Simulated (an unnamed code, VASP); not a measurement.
Two plane-wave programs on PbO2

Contents of INCAR:

```
SYSTEM = PbO2
ALGO = Normal
DIPOL = 0.5 0.5 0.313
EDIFF = 1E-6
ENCUT = 520
GGA = PE
IDIPOL = 3
ISIF = 2
ISMEAR = -1
LASPH = .TRUE.
LCHARG = .FALSE.
LDIPOL = .TRUE.
LREAL = .FALSE.
LWAVE = .FALSE.
NBANDS = 20
NELM = 80
PREC = Accurate
SIGMA = 0.02
```

The input KPOINTS:

```
k-points
0
G
  12 12 1
  0 0 0
```

Contents of POSCAR:

```
PbO2
1.0
    3.3690072220      0.0000000000      0.0000000000
   -1.6845036110      2.9176458398      0.0000000000
    0.0000000000      0.0000000000     28.7887581544
Pb O
1 2
Direct
    0.0000000000      0.0000000000      0.3126220295
    0.3333333333      0.6666666667      0.3487509888
    0.6666666667      0.3333333333      0.2764930702
```

Input for the unnamed code:

```yaml
crystal:
  lattice:
    - [3.369007222, 0.0, 0.0]
    - [-1.684503611, 2.9176458398, 0.0]
    - [0.0, 0.0, 28.7887581544]
  atoms:
    - { symbol: Pb, position: [0.0, 0.0, 0.3126220295] }
    - { symbol: O, position: [0.3333333333, 0.6666666667, 0.3487509888] }
    - { symbol: O, position: [0.6666666667, 0.3333333333, 0.2764930702] }
  periodic: [true, true, false]
kpoints:
  mp_grid: { grid: [12, 12, 1] }
  band_path:
    path:
      - [0, 0, 0]
      - [0.5, 0, 0]
      - [0.3333333333333, 0.3333333333333, 0]
      - [0, 0, 0]
    npoints: 10
hamiltonian:
  xc: pbe
scf:
  occupations: { method: fermi_dirac, width: 0.02 }
  n_extra_bands: 4
output:
  forces: true
  stress: true
  eigenvalues: true
```

Alike in both runs: task single point; functional PBE; k mesh 12 × 12 × 1; occupations fermi-dirac, width 0.02 eV; no spin polarisation.

|  | VASP | unnamed code |
| --- | --- | --- |
| version | VASP 6.6.1 | unnamed code |
| potentials or method | VASP PAW PBE potentials, release 64 (Pb_d, O) | plane waves, PAW |
| plane-wave cutoff (eV) | 520 | 420 |
| valence electrons in the cell | 26 | 26 |

```csv
,VASP,unnamed code,unnamed code less VASP
gap on the k mesh at the Fermi level (eV),1.41,1.44,+0.023
rms of the force components (eV/Å),0.227,0.211,-0.0162
```

Atom by atom the forces differ by 0.016 eV/Å (rms over components).

Neither program's run includes spin-orbit coupling.

Cost of the runs:

|  | unnamed code | VASP |
| --- | --- | --- |
| wall time | 4.3 s | not given |
| run on | 2 threads | 1 core |
| processor | AMD EPYC 7R13 (Zen 3) | Intel Xeon 8259CL |
| launch command | `dft run input.yaml --threads 2 --pin off --max-ram 20275MiB --backend cpu --events-out ev --progress --plain --runs-dir out` | `mpirun -np 1 vasp_std > vasp.out` |

Each time is that of a single run on a host shared with other jobs, which can slow it. A time includes anything else that the run computed. The unnamed code was a development build. These times show the scale of the cost.
